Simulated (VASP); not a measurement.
Input of a VASP 6.6.1 run:

The input POSCAR:

```
Ag2O
1.0
    4.8032086422      0.0000000000      0.0000000000
    0.0000000000      4.8032086422      0.0000000000
    0.0000000000      0.0000000000      4.8032086422
Ag O
4 2
Direct
    0.2500000000      0.2500000000      0.2500000000
    0.2500000000      0.7500000000      0.7500000000
    0.7500000000      0.7500000000      0.2500000000
    0.7500000000      0.2500000000      0.7500000000
    0.0000000000      0.0000000000      0.0000000000
    0.5000000000      0.5000000000      0.5000000000
```

File INCAR.step1:

```
PREC     = Accurate       # precision mode
ENCUT    = 660            # plane-wave cutoff, eV
ISMEAR   = -1             # smearing method
SIGMA    = 0.02           # smearing width, eV
LREAL    = False          # projectors in reciprocal space
LASPH    = True           # aspherical terms in the spheres
NELM     = 120            # most SCF steps
NBANDS   = 37             # bands
GGA      = PE             # functional
ALGO     = Normal         # electronic algorithm
EDIFF    = 1E-5           # SCF threshold, eV
LWAVE    = True           # write WAVECAR
LCHARG   = False          # write CHGCAR
GGA_COMPAT= False
```

Contents of INCAR.step2:

```
PREC     = Accurate       # precision mode
ENCUT    = 660            # plane-wave cutoff, eV
EDIFF    = 1E-6           # SCF threshold, eV
ISMEAR   = -1             # smearing method
SIGMA    = 0.02           # smearing width, eV
LREAL    = False          # projectors in reciprocal space
LASPH    = True           # aspherical terms in the spheres
NELM     = 120            # most SCF steps
ALGO     = Normal         # electronic algorithm
ISIF     = 2              # what is computed and relaxed
LWAVE    = False          # write WAVECAR
LCHARG   = True           # write CHGCAR
METAGGA  = R2SCAN         # meta-GGA
LMIXTAU  = True         
LELF     = True           # ELF
LVHAR    = True         
NBANDS   = 37             # bands
ISTART   = 1            
GGA_COMPAT= False
```

File KPOINTS:

```
regular mesh
0
Gamma
  4 4 4
```

Potentials or basis: VASP PAW PBE potentials, release 64 (Ag, O).

The run is started by

```console
$ cat potpaw_PBE.64/Ag/POTCAR potpaw_PBE.64/O/POTCAR > POTCAR
$ cp INCAR.step1 INCAR
$ mpirun -np 1 vasp_std > vasp.out
$ cp INCAR.step2 INCAR
$ mpirun -np 1 vasp_std > vasp.out
```

(1) Predict the band gap on the k mesh.

(2) What does it give for the pressure?

## Answers

(1) 0.20 eV.

(2) -2.4 GPa.

Caveat: semilocal functionals underestimate gaps, and a narrow one can read as zero; the PAW data sets were made with another functional, which shifts forces and pressure a little.

Timing: the r2SCAN single point behind this (6 atoms in its input) took 2.1 min (wall time) on one MPI rank of Intel Xeon 6975P-C (Granite Rapids). The host was shared with other jobs.
